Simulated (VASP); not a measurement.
# GaAs (P1) in VASP: a series of runs, part 2 of 3

VASP 6.6.1. Earlier steps stand in the parts before.

## Step 3: Single point, r2SCAN

Input file POSCAR:

```
GaAs
1.0
    6.6573374308      0.0000000000      0.0000000000
    0.0000000000      6.6573374308      0.0000000000
    0.0000000000      0.0000000000      6.6573374308
Ga As
8 8
Direct
   -0.0193997978     -0.0079976418      0.0066409432
    0.0028883920     -0.0151637199      0.4873410780
    0.0176953626      0.5059057071     -0.0032265151
    0.0061581676      0.5051354291      0.4827961679
    0.4889540351     -0.0188219391      0.0104382571
    0.4935189232      0.0044762640      0.5029938823
    0.4951679308      0.4995838103     -0.0029103227
    0.5020277303      0.5046259161      0.5120904619
    0.2481200656      0.2610997291      0.2522331213
    0.2347976224      0.2457495984      0.7401331315
    0.2601594133      0.7561596588      0.2489526807
    0.2534361548      0.7311708398      0.7575378374
    0.7349260948      0.2580832079      0.2473956018
    0.7658022525      0.2633111237      0.7593486214
    0.7520770957      0.7468189876      0.2447645199
    0.7627693583      0.7583189304      0.7532044233
```

Input file INCAR.step1:

```
ALGO     = Normal         # electronic algorithm
EDIFF    = 1E-4           # SCF threshold, eV
ENCUT    = 520            # plane-wave cutoff, eV
GGA      = PE             # functional
ISMEAR   = -1             # smearing method
LASPH    = True           # aspherical terms in the spheres
LCHARG   = False          # write CHGCAR
LREAL    = Auto         
LWAVE    = True           # write WAVECAR
NBANDS   = 86             # bands
NELM     = 100            # most SCF steps
PREC     = Accurate       # precision mode
SIGMA    = 0.086          # smearing width, eV
```

Input file INCAR.step2:

```
ALGO     = Normal         # electronic algorithm
EDIFF    = 1E-7           # SCF threshold, eV
ENCUT    = 520            # plane-wave cutoff, eV
ISIF     = 2              # what is computed and relaxed
ISMEAR   = -1             # smearing method
ISTART   = 1            
LASPH    = True           # aspherical terms in the spheres
LCHARG   = False          # write CHGCAR
LMIXTAU  = True         
LREAL    = Auto         
LWAVE    = False          # write WAVECAR
METAGGA  = R2SCAN         # meta-GGA
NBANDS   = 86             # bands
NELM     = 100            # most SCF steps
PREC     = Accurate       # precision mode
SIGMA    = 0.086          # smearing width, eV
```

Input file KPOINTS:

```
k-points
0
Gamma
  2 2 2
```

Potentials or basis: VASP PAW PBE potentials, release 64 (Ga_d, As).

Command:

```bash
$ cat potpaw_PBE.64/Ga_d/POTCAR potpaw_PBE.64/As/POTCAR > POTCAR
$ cp INCAR.step1 INCAR
$ mpirun -np 1 vasp_std > vasp.out
$ cp INCAR.step2 INCAR
$ mpirun -np 1 vasp_std > vasp.out
```

OUTCAR:

```text
EDIFF = 1E-7
   ENCUT = 520
   ISIF = 2
   ISMEAR = -1
   ISTART = 1
   LASPH = True
   LREAL = Auto
   METAGGA = R2SCAN
   NELM = 100
   PREC = Accurate

 ion  position               nearest neighbor table
   1  0.981  0.992  0.007-  16 2.71  15 2.74  14 2.83  13 2.90
   2  0.003  0.985  0.487-  11 2.79  15 2.81  16 2.82  10 2.87   9 2.92
   3  0.018  0.506  0.997-  12 2.69   9 2.81  14 2.81  10 2.83  11 2.86  16 2.89  15 2.90
   4  0.006  0.505  0.483-   9 2.76  15 2.82  11 2.84  10 2.87  12 2.88  13 2.90
   5  0.489  0.981  0.010-  11 2.66  15 2.82  12 2.84  16 2.91
   6  0.494  0.004  0.503-  11 2.83  10 2.84  13 2.89   9 2.89
[... 916 lines left out ...]
  in kB        5.4420946      5.3081095      7.1558224      0.3281453     -1.8887861     -0.6851832
  external PRESSURE =       5.9686755 kB  Pullay stress =       0.0000000 kB

 VOLUME and BASIS-vectors are now :
 -----------------------------------------------------------------------------
  energy-cutoff  :      520.00
  volume of cell :      295.05
      direct lattice vectors                 reciprocal lattice vectors
     6.657337431  0.000000000  0.000000000     0.150210202  0.000000000  0.000000000
     0.000000000  6.657337431  0.000000000     0.000000000  0.150210202  0.000000000
     0.000000000  0.000000000  6.657337431     0.000000000  0.000000000  0.150210202

 POSITION                                       TOTAL-FORCE (eV/Angst)
 -----------------------------------------------------------------------------------
      6.52819      6.60409      0.04421         0.222600      0.272701     -0.011923
      0.01923      6.55639      3.24439        -0.036954      0.141034      0.134668
      0.11780      3.36799      6.63586        -0.199465     -0.077681      0.113325
      0.04100      3.36286      3.21414        -0.130889     -0.077522      0.068346
      3.25513      6.53203      0.06949        -0.014222      0.310913     -0.290560
      3.28552      0.02980      3.34860         0.147620      0.046930      0.144469
[... 8 lines left out ...]
      5.00683      4.97183      1.62948         0.061204     -0.407523      0.062892
      5.07801      5.04838      5.01434        -0.124846      0.111808     -0.224262
 -----------------------------------------------------------------------------------
    total drift:                               -0.007397     -0.005553      0.006484

  FREE ENERGIE OF THE ION-ELECTRON SYSTEM (eV)
  ---------------------------------------------------
  free  energy   TOTEN  =      -204.9771197763 eV

  energy  without entropy=     -204.8305148448  energy(sigma->0) =     -204.90381731
```

OUTCAR.step1:

```text
EDIFF = 1E-4
   ENCUT = 520
   GGA = PE
   ISMEAR = -1
   LASPH = True
   LREAL = Auto
   NELM = 100
[... 943 lines left out ...]
      3.25513      6.53203      0.06949         0.018209      0.423450     -0.356757
      3.28552      0.02980      3.34860         0.189298      0.028042      0.182453
[... 8 lines left out ...]
      5.00683      4.97183      1.62948         0.002745     -0.395881      0.112735
      5.07801      5.04838      5.01434        -0.183205      0.015090     -0.235642
 -----------------------------------------------------------------------------------
    total drift:                               -0.007375      0.001701      0.001406

  FREE ENERGIE OF THE ION-ELECTRON SYSTEM (eV)
  ---------------------------------------------------
  free  energy   TOTEN  =       -58.3788529938 eV

  energy  without entropy=      -58.2269100215  energy(sigma->0) =      -58.30288151
```

Wall time 12 min (1 thread of Intel Xeon Platinum 8488C (Sapphire Rapids), shared host); peak memory 0.41 GiB.

Results:

```
Free energy            : -204.9771 eV
Pressure               : 0.6 GPa
Largest force          : 0.426 eV/Å
Band gap on the k mesh : zero (band 72 reaches 7.31 eV, above the bottom of band 73 at 6.08 eV)
```

Forces on the atoms (eV/Å):
```
Ga   0.223  0.273 -0.012
Ga  -0.037  0.141  0.135
Ga  -0.199 -0.078  0.113
Ga  -0.131 -0.078  0.068
Ga  -0.014  0.311 -0.291
Ga   0.148  0.047  0.144
Ga   0.222 -0.211  0.042
Ga   0.085  0.009 -0.061
As  -0.186  0.110 -0.289
As   0.164 -0.382  0.093
As  -0.133  0.052  0.239
As   0.018  0.026 -0.106
As   0.042 -0.095  0.103
As  -0.137  0.171 -0.019
As   0.061 -0.408  0.063
As  -0.125  0.112 -0.224
```

Stress tensor (GPa, compression positive):
```
 0.54  0.03 -0.07
 0.03  0.53 -0.19
-0.07 -0.19  0.72
```

Levels at points of the mesh, in eV from the Fermi level:
| k point | band 70 | band 71 | band 72 | band 73 | band 74 | band 75 |
| --- | --- | --- | --- | --- | --- | --- |
| (0.00, 0.00, 0.00) | -0.52 | -0.39 | 1.24 | 1.27 | 1.28 | 1.31 |
| (0.50, 0.00, 0.00) | -0.59 | -0.15 | -0.07 | 0.03 | 0.05 | 0.78 |
| (0.00, 0.50, 0.00) | -0.60 | -0.20 | -0.19 | 0.08 | 0.13 | 0.74 |
| (0.00, 0.00, 0.50) | -0.53 | -0.13 | -0.10 | 0.01 | 0.05 | 0.80 |
| (0.50, 0.50, 0.00) | -0.91 | -0.84 | -0.79 | 0.34 | 0.53 | 0.64 |
| (0.00, 0.50, 0.50) | -0.89 | -0.86 | -0.74 | 0.41 | 0.52 | 0.70 |
| (0.50, 0.00, 0.50) | -0.91 | -0.85 | -0.73 | 0.47 | 0.51 | 0.57 |
| (0.50, 0.50, 0.50) | -2.81 | -2.75 | -2.47 | 1.54 | 1.58 | 1.63 |

Caveat: the k points lie up to 0.47 Å⁻¹ apart; the PAW data sets were made with another functional, which shifts forces and pressure a little.

(Part 2 of 3 ends here.)
